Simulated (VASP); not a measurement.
# InP (P1) in VASP: single point with PBE

Aim: the single point of InP with PBE.

Everything below comes from runs of VASP 6.6.1. Logs are shortened: lines on timing, memory, paths and dates and some standing lists are left out, and cuts for length are marked.

### 1 The cell of the first run

The typed cell holds 4 atoms: a = 3.906 Å, b = 3.905 Å, c = 6.822 Å, α = 73.37°, β = 73.36°, γ = 60.00°.

### 2 Single point, PBE

The input, INCAR:

```
SYSTEM = InP
ALGO = Normal
EDIFF = 1E-6
ENCUT = 520
GGA = PE
ISIF = 2
ISMEAR = 0
LASPH = .TRUE.
LCHARG = .FALSE.
LREAL = .FALSE.
LWAVE = .FALSE.
NBANDS = 26
NELM = 100
PREC = Accurate
SIGMA = 0.2
```

The input, KPOINTS:

```
k-points
0
G
  6 6 6
  0 0 0
```

The input, POSCAR:

```
InP
1.0
    0.0004502156     -2.7616143136     -2.7616234432
   -2.7607854351     -0.0001318602     -2.7610616044
    2.7972615170      2.7961263102     -5.5579184282
In P
2 2
Direct
    0.9999350118      1.0000436255     -0.0000713758
    0.4999760589      0.4998881556      0.5000809726
    0.2497989507      0.2503088224      0.2499187786
    0.7502899785      0.7497593966      0.7500716245
```

Potentials or basis: VASP PAW PBE potentials, release 64 (In_d, P).

Command:

```sh
$ cat potpaw_PBE.64/In_d/POTCAR potpaw_PBE.64/P/POTCAR > POTCAR
$ mpirun -np 1 vasp_std > vasp.out
```

OUTCAR:

```text
SYSTEM = InP
   EDIFF = 1E-6
   ENCUT = 520
   GGA = PE
   ISIF = 2
   ISMEAR = 0
   LASPH = .TRUE.
   LREAL = .FALSE.
   NELM = 100
   PREC = Accurate

 ion  position               nearest neighbor table
   1  1.000  0.000  1.000-   4 2.77   4 2.77   3 2.77   3 2.77   3 2.77   4 2.77   2 3.93   2 3.93
                             2 3.93   2 3.93   2 3.93   2 3.93
   2  0.500  0.500  0.500-   4 2.77   3 2.77   4 2.77   3 2.77   4 2.77   3 2.77   1 3.93   1 3.93
                             1 3.93   1 3.93   1 3.93   1 3.93
   3  0.250  0.250  0.250-   1 2.77   2 2.77   2 2.77   1 2.77   1 2.77   2 2.77
   4  0.750  0.750  0.750-   1 2.77   1 2.77   2 2.77   2 2.77   2 2.77   1 2.77

  Warning from LATTYP: Got some problem with cell dimensions!
  Tried to take original basis but could not verify dimensions!
  LATTYP: Found a triclinic cell.
 ALAT       =     3.9055188979
 B/A-ratio  =     0.9997482013
 C/A-ratio  =     1.7465753065
 COS(alpha) =     0.0000520401
 COS(beta)  =     0.2862078572
 COS(gamma) =     0.4999682000

  Lattice vectors:

 A1 = (  -0.0004502156,   2.7616143136,   2.7616234432)
 A2 = (   2.7607854351,   0.0001318602,   2.7610616044)
 A3 = (   2.7968113014,   5.5577406238,  -2.7962949850)

Analysis of symmetry for initial positions (statically):
=====================================================================
 Subroutine PRICEL returns:
 Original cell was already a primitive cell.

 Routine SETGRP: Setting up the symmetry group for a
 triclinic supercell.

 Subroutine GETGRP returns: Found  1 space group operations
 (whereof  1 operations were pure point group operations)
 out of a pool of  2 trial point group operations.

The static configuration has the point symmetry C_1 .

Analysis of symmetry for dynamics (positions and initial velocities):
=====================================================================
 Subroutine PRICEL returns:
 Original cell was already a primitive cell.

 Routine SETGRP: Setting up the symmetry group for a
 triclinic supercell.

 Subroutine GETGRP returns: Found  1 space group operations
 (whereof  1 operations were pure point group operations)
 out of a pool of  2 trial point group operations.

The dynamic configuration has the point symmetry C_1 .

 Subroutine INISYM returns: Found  1 space group operations
 (whereof  1 operations are pure point group operations),
 and found     1 'primitive' translations

----------------------------------------------------------------------------------------

                                     Primitive cell

  volume of cell :      85.0247

  direct lattice vectors                    reciprocal lattice vectors
     0.000450216 -2.761614314 -2.761623443     0.090808996 -0.271304985 -0.090786956
    -2.760785435 -0.000131860 -2.761061604    -0.271340780  0.090826295 -0.090870230
     2.797261517  2.796126310 -5.557918428     0.089675364  0.089685593 -0.089670677

  length of vectors
     3.905518898  3.904535493  6.821543197     0.300158192  0.300220974  0.155325487

  position of ions in fractional coordinates (direct lattice)
     0.999935012  0.000043625  0.999928624
     0.499976059  0.499888156  0.500080973
     0.249798951  0.250308822  0.249918779
     0.750289978  0.749759397  0.750071625

  ion indices of the primitive-cell ions
   primitive index   ion index
                 1           1
                 2           2
                 3           3
                 4           4

----------------------------------------------------------------------------------------

 KPOINTS: k-points

Automatic generation of k-mesh.
 Grid dimensions read from file:
 generate k-points for:    6    6    6

 Generating k-lattice:

  Cartesian coordinates                     Fractional coordinates (reciprocal lattice)
     0.015134833 -0.045217497 -0.015131159     0.166666667  0.000000000 -0.000000000
    -0.045223463  0.015137716 -0.015145038     0.000000000  0.166666667 -0.000000000
     0.014945894  0.014947599 -0.014945113    -0.000000000  0.000000000  0.166666667

  Length of vectors
     0.050026365  0.050036829  0.025887581

  Shift w.r.t. Gamma in fractional coordinates (k-lattice)
     0.000000000  0.000000000  0.000000000

 Subroutine IBZKPT returns following result:
 ===========================================

 Found    112 irreducible k-points:

 Following reciprocal coordinates:
            Coordinates               Weight
  0.000000  0.000000  0.000000      1.000000
  0.166667  0.000000  0.000000      2.000000
  0.333333  0.000000  0.000000      2.000000
  0.500000  0.000000  0.000000      1.000000
 -0.000000  0.166667 -0.000000      2.000000
  0.166667  0.166667  0.000000      2.000000
[... 16 lines left out ...]
  0.333333  0.000000  0.166667      2.000000
  0.500000  0.000000  0.166667      2.000000
 [... further k-points ...]
   k-points           NKPTS =    112   k-points in BZ     NKDIM =    112   number of bands    NBANDS=     26
   number of dos      NEDOS =    301   number of ions     NIONS =      4
   total plane-waves  NPLWV =  48600
   dimension x,y,z NGX =    30 NGY =   30 NGZ =   54
   dimension x,y,z NGXF=    60 NGYF=   60 NGZF=  108
   ions per type =               2   2
   NGX,Y,Z   is equivalent  to a cutoff of  12.77, 12.77, 13.16 a.u.
   NGXF,Y,Z  is equivalent  to a cutoff of  25.54, 25.55, 26.32 a.u.
 SYSTEM =  InP
   PREC   = accura    normal or accurate (medium, high low for compatibility)
   ISTART =      0    job   : 0-new  1-cont  2-samecut
   ICHARG =      2    charge: 1-file 2-atom 10-const
   ISPIN  =      1    spin polarized calculation?
   LNONCOLLINEAR =      F non collinear calculations
   LSORBIT =      F    spin-orbit coupling
   LASPH  =      T    aspherical Exc in radial PAW
   ENCUT  =  520.0 eV  38.22 Ry    6.18 a.u.   7.26  7.26 12.68*2*pi/ulx,y,z
   NELM   =    100;   NELMIN=  2; NELMDL= -5     # of ELM steps
   EDIFF  = 0.1E-05   stopping-criterion for ELM
   LREAL  =      F    real-space projection
   EDIFFG = 0.1E-04   stopping-criterion for IOM
   NSW    =      0    number of steps for IOM
   IBRION =     -1    ionic relax: 0-MD 1-quasi-New 2-CG
   NFREE  =      0    steps in history (QN), initial steepest desc. (CG)
   ISIF   =      2    stress and relaxation
   ISYM   =      2    0-nonsym 1-usesym 2-fastsym
   POTIM  = 0.5000    time-step for ionic-motion
   TEBEG  =    0.0;   TEEND  =   0.0 temperature during run
   PSTRESS=    0.0 pullay stress
   NELECT =      36.0000    total number of electrons
   NUPDOWN=      -1.0000    fix difference up-down
   EMIN   =  10.00;   EMAX   =-10.00  energy-range for DOS
   EFERMI =   0.00;   METHOD = LEGACY
   ISMEAR =     0;   SIGMA  =   0.20  broadening in eV -4-tet -1-fermi 0-gaus
   EFERMI_NEDOS =   21; number of points for ismear=-14 and -15
   IALGO  =     38    algorithm
   IMIX   =      4    mixing-type and parameters
     AMIX     =   0.40;   BMIX     =  1.00
     AMIX_MAG =   1.60;   BMIX_MAG =  1.00
  volume/ion in A,a.u.               =      21.26       143.44
  Fermi-wavevector in a.u.,A,eV,Ry     =   1.229308  2.323055 20.561088  1.511197
  Thomas-Fermi vector in A             =   2.364200
   LORBIT       =      0    0 simple, 1 ext, 2 COOP (PROOUT), +10 PAW based schemes
   GGA     = PE    functional components
   LHFCALC =     F    Hartree Fock is set to
   AEXX    =    0.0000 exact exchange contribution
   IVDW    =     0    specifies the selected vdW correction
   LEPSILON=     F    determine dielectric tensor
   LRPA    =     F    only Hartree local field effects (RPA)
 non-spin polarized calculation
 Gauss-broadening in eV      SIGMA  =   0.20
  energy-cutoff  :      520.00
  volume of cell :       85.02
 maximum number of plane-waves:      2312
 NGX is ok and might be reduce to    30
   NGX = 15   NGY = 15   NGZ = 25

 number of electron      36.0000013 magnetization

 Free energy of the ion-electron system (eV)
  ---------------------------------------------------
  ext. energy  EPLUGINS =         0.00000000
  ---------------------------------------------------
  free energy    TOTEN  =       -15.86072128 eV

  energy without entropy =      -15.81617677  energy(sigma->0) =      -15.83844902

 E-fermi :   7.0585     XC(G=0): -10.3896

 val. band max:        7.0322875491   @ k =  -0.0000   0.0000   0.3333
 cond. band min:       7.0984766010   @ k =   0.3333  -0.1667   0.3333
 fundamental gap:      0.0661890519
 Fermi energy:         7.0584547907

 k-point     1 :       0.0000    0.0000    0.0000
  band No.  band energies     occupation
      1      -7.2459      2.00000
      2      -7.2457      2.00000
      3      -7.1864      2.00000
      4      -7.1864      2.00000
      5      -7.1776      2.00000
      6      -7.1698      2.00000
[... 18 lines left out ...]
     25      14.1658      0.00000
     26      14.1699      0.00000

 k-point     2 :       0.1667    0.0000    0.0000
  band No.  band energies     occupation
      1      -7.2951      2.00000
      2      -7.2263      2.00000
      3      -7.2129      2.00000
      4      -7.1860      2.00000
      5      -7.1718      2.00000
      6      -7.1610      2.00000
[... 18 lines left out ...]
     25      13.8268      0.00000
     26      14.2381      0.00000

 k-point     3 :       0.3333    0.0000    0.0000
  band No.  band energies     occupation
      1      -7.3737      2.00000
      2      -7.2931      2.00000
      3      -7.1975      2.00000
      4      -7.1893      2.00000
      5      -7.1814      2.00000
      6      -7.1587      2.00000
[... 18 lines left out ...]
     25      13.3781      0.00000
     26      14.7626      0.00000

 k-point     4 :       0.5000    0.0000    0.0000
  band No.  band energies     occupation
      1      -7.3729      2.00000
      2      -7.3724      2.00000
      3      -7.1906      2.00000
      4      -7.1903      2.00000
      5      -7.1792      2.00000
      6      -7.1789      2.00000
[... 18 lines left out ...]
     25      14.0740      0.00000
     26      14.0793      0.00000
[... 496 lines left out ...]
      1      -7.3063      2.00000
      2      -7.2169      2.00000
      3      -7.2012      2.00000
      4      -7.1997      2.00000
      5      -7.1672      2.00000
      6      -7.1669      2.00000
[... 18 lines left out ...]
     25      13.1143      0.00000
     26      14.1928      0.00000

 k-point    23 :       0.3333    0.0000    0.1667
  band No.  band energies     occupation
      1      -7.4144      2.00000
      2      -7.2497      2.00000
      3      -7.2140      2.00000
      4      -7.1814      2.00000
      5      -7.1787      2.00000
      6      -7.1718      2.00000
[... 18 lines left out ...]
     25      13.9331      0.00000
     26      14.9963      0.00000

 k-point    24 :       0.5000    0.0000    0.1667
  band No.  band energies     occupation
      1      -7.4364      2.00000
      2      -7.3093      2.00000
      3      -7.2183      2.00000
      4      -7.1996      2.00000
      5      -7.1674      2.00000
      6      -7.1638      2.00000
[... 18 lines left out ...]
     25      14.7423      0.00000
     26      15.0095      0.00000

 [... further k-points ...]
[... 5 lines left out ...]
  --------------------------------------------------------------------------------------
  -------------------------------------------------------------------------------------
  Total       -0.0199470     -0.0240850     -0.0232217      0.0034044     -0.0051712      0.0007343
  in kB       -0.3758737     -0.4538490     -0.4375821      0.0641509     -0.0974446      0.0138369
  external PRESSURE =      -0.4224349 kB  Pullay stress =       0.0000000 kB

 VOLUME and BASIS-vectors are now :
 -----------------------------------------------------------------------------
  energy-cutoff  :      520.00
  volume of cell :       85.02
      direct lattice vectors                 reciprocal lattice vectors
     0.000450216 -2.761614314 -2.761623443     0.090808996 -0.271304985 -0.090786956
    -2.760785435 -0.000131860 -2.761061604    -0.271340780  0.090826295 -0.090870230
     2.797261517  2.796126310 -5.557918428     0.089675364  0.089685593 -0.089670677

 POSITION                                       TOTAL-FORCE (eV/Angst)
 -----------------------------------------------------------------------------------
      2.79739      0.03449     -8.31909         0.002257      0.001110     -0.002887
      0.01900      0.01748     -5.54038        -0.003143     -0.002248      0.001307
      0.00815      0.00892     -2.77000         0.003267      0.001319     -0.001123
      0.02856      0.02518     -8.31099        -0.002381     -0.000181      0.002704
 -----------------------------------------------------------------------------------
    total drift:                               -0.000004      0.000003     -0.000032

  FREE ENERGIE OF THE ION-ELECTRON SYSTEM (eV)
  ---------------------------------------------------
  free  energy   TOTEN  =       -15.8607212758 eV

  energy  without entropy=      -15.8161767679  energy(sigma->0) =      -15.83844902
```

Run time: 2.5 min. Hardware: 1 thread of Intel Xeon Platinum 8488C (Sapphire Rapids), shared host; peak memory 0.34 GiB.

What came out:

```
Free energy            : -15.8607 eV
Pressure               : 0.0 GPa
Largest force          : 0.004 eV/Å
Band gap on the k mesh : zero (band 18 reaches 7.34 eV, above the bottom of band 19 at 6.61 eV)
```

Forces in eV/Å, atoms in the order of the input:
```
In   0.002  0.001 -0.003
In  -0.003 -0.002  0.001
P    0.003  0.001 -0.001
P   -0.002  0.000  0.003
```

Levels at points of the mesh, in eV from the Fermi level:
| k point | band 16 | band 17 | band 18 | band 19 | band 20 | band 21 |
| --- | --- | --- | --- | --- | --- | --- |
| (0.00, 0.00, 0.00) | -0.29 | 0.14 | 0.14 | 0.47 | 2.53 | 3.44 |
| (0.50, 0.00, 0.00) | -2.72 | -1.44 | -1.43 | 0.53 | 0.53 | 5.17 |
| (0.00, 0.50, 0.00) | -2.72 | -1.44 | -1.44 | 0.52 | 0.53 | 5.17 |
| (0.50, 0.50, 0.00) | -2.40 | -2.33 | 0.08 | 0.10 | 2.43 | 3.32 |
| (0.00, 0.00, 0.50) | -0.14 | -0.14 | -0.14 | 2.75 | 2.75 | 5.04 |
| (0.50, 0.00, 0.50) | -2.41 | -2.32 | 0.08 | 0.10 | 2.43 | 3.32 |
| (0.00, 0.50, 0.50) | -2.40 | -2.33 | 0.08 | 0.10 | 2.43 | 3.32 |
| (0.50, 0.50, 0.50) | -2.72 | -1.44 | -1.43 | 0.52 | 0.53 | 5.17 |

Caveat: spin-orbit coupling is left out, which moves the levels of the heavy elements.
